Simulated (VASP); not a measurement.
# K2S (Fm-3m) in VASP: further runs

The runs below take K2S through phonons, with r2SCAN.

Program: VASP 6.6.1. These are calculated values, not measurements. Logs are shortened: lines on timing, memory, paths and dates and some standing lists are left out, and cuts for length are marked.

### Step 1. The cell of the first run

The structure is cubic, space group Fm-3m (No. 225). Conventional cell: a = 7.059 Å, b = 7.059 Å, c = 7.059 Å, α = 90.00°, β = 90.00°, γ = 90.00°. Within 4.0 Å of K (site symmetry -43m) lie 4 S at 3.06 Å and 6 K at 3.53 Å. Within 4.0 Å of S (site symmetry m-3m) lie 8 K at 3.06 Å.

### Step 2. Phonons, r2SCAN

The input, INCAR:

```
SYSTEM = K2S
ALGO     = Normal         ! electronic algorithm
EDIFF    = 1E-8           ! SCF threshold, eV
ENCUT    = 550            ! plane-wave cutoff, eV
GGA_COMPAT= .FALSE.      
IBRION   = 6              ! ionic algorithm
ISIF     = 2              ! what is computed and relaxed
ISMEAR   = 0              ! smearing method
LASPH    = .TRUE.         ! aspherical terms in the spheres
LCHARG   = .FALSE.        ! write CHGCAR
LMIXTAU  = .TRUE.       
LREAL    = .FALSE.        ! projectors in reciprocal space
LWAVE    = .FALSE.        ! write WAVECAR
METAGGA  = R2SCAN         ! meta-GGA
NELM     = 120            ! most SCF steps
NFREE    = 2            
NSW      = 1              ! ionic steps
POTIM    = 0.015          ! step
PREC     = Accurate       ! precision mode
SIGMA    = 0.01           ! smearing width, eV
```

The input, KPOINTS:

```
k-points
0
G
  6 6 6
  0 0 0
```

The input, POSCAR:

```
K2S
1.0
    3.5297251302      3.5297251302      0.0000000000
   -3.5297251302      3.5297251302      0.0000000000
    0.0000000000      3.5297251302      3.5297251302
K S
2 1
Direct
    0.2500000000      0.7500000000      0.5000000000
    0.7500000000      0.2500000000      0.5000000000
    0.0000000000      0.0000000000      0.0000000000
```

Potentials or basis: VASP PAW PBE potentials, release 64 (K_sv, S).

Launch:

```
$ cat potpaw_PBE.64/K_sv/POTCAR potpaw_PBE.64/S/POTCAR > POTCAR
$ mpirun -np 1 vasp_std > vasp.out
```

OUTCAR:

```text
SYSTEM = K2S
   EDIFF = 1E-8
   ENCUT = 550
   IBRION = 6
   ISIF = 2
   ISMEAR = 0
   LASPH = .TRUE.
   LREAL = .FALSE.
   METAGGA = R2SCAN
   NELM = 120
   NFREE = 2
   NSW = 1
   POTIM = 0.015
   PREC = Accurate

 ion  position               nearest neighbor table
   1  0.250  0.750  0.500-   3 3.06   3 3.06   3 3.06   3 3.06   2 3.53   2 3.53   2 3.53   2 3.53
                             2 3.53   2 3.53
   2  0.750  0.250  0.500-   3 3.06   3 3.06   3 3.06   3 3.06   1 3.53   1 3.53   1 3.53   1 3.53
                             1 3.53   1 3.53
   3  0.000  0.000  0.000-   1 3.06   2 3.06   1 3.06   2 3.06   2 3.06   1 3.06   2 3.06   1 3.06

  LATTYP: Found a face centered cubic cell.
 ALAT       =     7.0594502604

  Lattice vectors:

 A1 = (   0.0000000000,   3.5297251302,   3.5297251302)
 A2 = (   3.5297251302,   0.0000000000,   3.5297251302)
 A3 = (   3.5297251302,   3.5297251302,   0.0000000000)

Analysis of symmetry for initial positions (statically):
=====================================================================
 Subroutine PRICEL returns:
 Original cell was already a primitive cell.

 Routine SETGRP: Setting up the symmetry group for a
 face centered cubic supercell.

 Subroutine GETGRP returns: Found 48 space group operations
 (whereof 48 operations were pure point group operations)
 out of a pool of 48 trial point group operations.

The static configuration has the point symmetry O_h .

Analysis of symmetry for dynamics (positions and initial velocities):
=====================================================================
 Subroutine PRICEL returns:
 Original cell was already a primitive cell.

 Routine SETGRP: Setting up the symmetry group for a
 face centered cubic supercell.

 Subroutine GETGRP returns: Found 48 space group operations
 (whereof 48 operations were pure point group operations)
 out of a pool of 48 trial point group operations.

The dynamic configuration has the point symmetry O_h .

 Subroutine INISYM returns: Found 48 space group operations
 (whereof 48 operations are pure point group operations),
 and found     1 'primitive' translations

----------------------------------------------------------------------------------------

                                     Primitive cell

  volume of cell :      87.9534

  direct lattice vectors                    reciprocal lattice vectors
     3.529725130  3.529725130  0.000000000     0.141654090  0.141654090 -0.141654090
    -3.529725130  3.529725130  0.000000000    -0.141654090  0.141654090 -0.141654090
     0.000000000  3.529725130  3.529725130     0.000000000  0.000000000  0.283308179

  length of vectors
     4.991785151  4.991785151  4.991785151     0.245352080  0.245352080  0.283308179

  position of ions in fractional coordinates (direct lattice)
     0.250000000  0.750000000  0.500000000
     0.750000000  0.250000000  0.500000000
     0.000000000  0.000000000  0.000000000

  ion indices of the primitive-cell ions
   primitive index   ion index
                 1           1
                 2           2
                 3           3

----------------------------------------------------------------------------------------

 KPOINTS: k-points

Automatic generation of k-mesh.
 Grid dimensions read from file:
 generate k-points for:    6    6    6

 Generating k-lattice:

  Cartesian coordinates                     Fractional coordinates (reciprocal lattice)
     0.023609015  0.023609015 -0.023609015     0.166666667  0.000000000  0.000000000
    -0.023609015  0.023609015 -0.023609015     0.000000000  0.166666667  0.000000000
[... 55 lines left out ...]
   ISIF   =      2    stress and relaxation
   ISYM   =      2    0-nonsym 1-usesym 2-fastsym
   POTIM  = 0.0150    time-step for ionic-motion
   TEBEG  =    0.0;   TEEND  =   0.0 temperature during run
   PSTRESS=    0.0 pullay stress
   NELECT =      24.0000    total number of electrons
   NUPDOWN=      -1.0000    fix difference up-down
   EMIN   =  10.00;   EMAX   =-10.00  energy-range for DOS
   EFERMI =   0.00;   METHOD = LEGACY
   ISMEAR =     0;   SIGMA  =   0.01  broadening in eV -4-tet -1-fermi 0-gaus
   EFERMI_NEDOS =   21; number of points for ismear=-14 and -15
   IALGO  =     38    algorithm
   IMIX   =      4    mixing-type and parameters
     AMIX     =   0.40;   BMIX     =  1.00
     AMIX_MAG =   1.60;   BMIX_MAG =  1.00
  volume/ion in A,a.u.               =      29.32       197.85
  Fermi-wavevector in a.u.,A,eV,Ry     =   1.061845  2.006596 15.340763  1.127514
  Thomas-Fermi vector in A             =   2.197275
   LORBIT       =      0    0 simple, 1 ext, 2 COOP (PROOUT), +10 PAW based schemes
   METAGGA = R2SCAN    functional components
   LHFCALC =     F    Hartree Fock is set to
   AEXX    =    0.0000 exact exchange contribution
   IVDW    =     0    specifies the selected vdW correction
   LEPSILON=     F    determine dielectric tensor
   LRPA    =     F    only Hartree local field effects (RPA)
 finite differences with symmetry
 non-spin polarized calculation
 Gauss-broadening in eV      SIGMA  =   0.01
  energy-cutoff  :      550.00
  volume of cell :       87.95
 maximum number of plane-waves:      2637
 NGX is ok and might be reduce to    40

--------------------------------------- Ionic step        1  -------------------------------------------

 number of electron      23.9999998 magnetization

 Free energy of the ion-electron system (eV)
  ---------------------------------------------------
  ext. energy  EPLUGINS =         0.00000000
  ---------------------------------------------------
  free energy    TOTEN  =       -23.65832679 eV

  energy without entropy =      -23.65832679  energy(sigma->0) =      -23.65832679

------------------------ aborting loop because EDIFF is reached ----------------------------------------

  FORCE on cell =-STRESS in cart. coord.  units (eV):
  Direction    XX          YY          ZZ          XY          YZ          ZX
  --------------------------------------------------------------------------------------
  -------------------------------------------------------------------------------------
  Total        2.2305450      2.2305450      2.2305450      0.0000000     -0.0000000      0.0000000
  in kB       40.6320667     40.6320667     40.6320667      0.0000000     -0.0000000      0.0000000
  external PRESSURE =      40.6320667 kB  Pullay stress =       0.0000000 kB
[... 135 lines left out ...]
--------------------------------------- Ionic step        5  -------------------------------------------

 number of electron      23.9999999 magnetization

 Free energy of the ion-electron system (eV)
  ---------------------------------------------------
  ext. energy  EPLUGINS =         0.00000000
  ---------------------------------------------------
  free energy    TOTEN  =       -23.65785886 eV

  energy without entropy =      -23.65785886  energy(sigma->0) =      -23.65785886

 E-fermi :   0.0398     XC(G=0):  -8.3023

 val. band max:       -0.0663617554   @ k =   0.5000   0.5000   0.0000
 cond. band min:       3.0570107970   @ k =   0.0000   0.0000   0.0000
 fundamental gap:      3.1233725524
 Fermi energy:         0.0397686729

 k-point     1 :       0.0000    0.0000    0.0000
  band No.  band energies     occupation
      1     -30.2936      2.00000
      2     -30.1528      2.00000
      3     -13.1638      2.00000
      4     -13.1638      2.00000
      5     -13.1638      2.00000
      6     -12.8220      2.00000
[... 433 lines left out ...]
      3     -13.3834      2.00000
      4     -13.2419      2.00000
      5     -13.2419      2.00000
      6     -12.8317      2.00000
[... 8 lines left out ...]
     15       6.7582      0.00000
     16       6.7735      0.00000

 [... further k-points ...]

------------------------ aborting loop because EDIFF is reached ----------------------------------------

  FORCE on cell =-STRESS in cart. coord.  units (eV):
  Direction    XX          YY          ZZ          XY          YZ          ZX
  --------------------------------------------------------------------------------------
  -------------------------------------------------------------------------------------
  Total        2.2304410      2.2322277      2.2322277      0.0000000      0.0000000     -0.0000000
  in kB       40.6301731     40.6627193     40.6627193      0.0000000      0.0000000     -0.0000000
  external PRESSURE =      40.6518706 kB  Pullay stress =       0.0000000 kB
[... 18 lines left out ...]
  FREE ENERGIE OF THE ION-ELECTRON SYSTEM (eV)
  ---------------------------------------------------
  free  energy   TOTEN  =       -23.6578588635 eV

  energy  without entropy=      -23.6578588635  energy(sigma->0) =      -23.65785886

 INTERNAL STRAIN TENSORS FROM DISPLACED ATOMS
 ============================================

 INTERNAL STRAIN TENSOR FOR ION    1 for displacements in x,y,z  (eV/Angst):
          X           Y           Z          XY          YZ          ZX
  --------------------------------------------------------------------------------
  x    -0.00000    -0.00000    -0.00000     0.00000    -3.62111     0.00000
  y    -0.00000     0.00000    -0.00000     0.00000     0.00000    -3.62111
  z    -0.00000    -0.00000     0.00000    -3.62111    -0.00000     0.00000

 INTERNAL STRAIN TENSOR FOR ION    3 for displacements in x,y,z  (eV/Angst):
          X           Y           Z          XY          YZ          ZX
  --------------------------------------------------------------------------------
  x     0.00000     0.00000     0.00000     0.00000     0.00000     0.00000
  y     0.00000     0.00000     0.00000     0.00000     0.00000     0.00000
  z     0.00000     0.00000     0.00000     0.00000     0.00000     0.00000

 Eigenvectors and eigenvalues of the dynamical matrix
 ----------------------------------------------------

   1 f  =    6.634941 THz    41.688563 2PiTHz  221.317807 cm-1    27.439899 meV
             X         Y         Z           dx          dy          dz
     -1.764863  5.294588  1.764863     0.000000   -0.380610    0.000000
      1.764863  5.294588  1.764863     0.000000   -0.380610    0.000000
      0.000000  0.000000  0.000000    -0.000000    0.842777    0.000000
[... 43 lines left out ...]
   9 f/i=    0.007957 THz     0.049996 2PiTHz    0.265422 cm-1     0.032908 meV
             X         Y         Z           dx          dy          dz
     -1.764863  5.294588  1.764863     0.527434    0.277398    0.000000
      1.764863  5.294588  1.764863     0.527434    0.277398   -0.000000
      0.000000  0.000000  0.000000     0.476393    0.250554    0.000000

 ELASTIC MODULI CONTR FROM IONIC RELAXATION (kBar)
 Direction    XX          YY          ZZ          XY          YZ          ZX
 --------------------------------------------------------------------------------
 XX          -0.0000     -0.0000     -0.0000     -0.0000     -0.0000     -0.0000
 YY          -0.0000     -0.0000      0.0000     -0.0000     -0.0000      0.0000
 ZZ          -0.0000      0.0000     -0.0000     -0.0000     -0.0000     -0.0000
 XY          -0.0000     -0.0000      0.0000   -137.7549      0.0000     -0.0000
 YZ          -0.0000     -0.0000     -0.0000      0.0000   -137.7549      0.0000
 ZX          -0.0000      0.0000     -0.0000     -0.0000     -0.0000   -137.7549
 --------------------------------------------------------------------------------
```

It took 17 min on 1 thread of Intel Xeon Platinum 8259CL at 2.50GHz (Skylake/Cascade Lake), shared host; peak memory 0.33 GiB.

What came out:

```
Highest phonon frequency at Γ, LO-TO splitting left out : 221 cm⁻¹
```

Phonon frequencies in cm⁻¹ (negative: imaginary):
```csv
q point,frequencies
"(0.000, 0.000, 0.000)",0 0 0 155 155 155 221 221 221
```

Caveat: the cell stands under pressure or tension, which shifts response properties; the PAW data sets were made with another functional, which shifts forces and pressure a little.

(Part 1 of 2 ends here.)
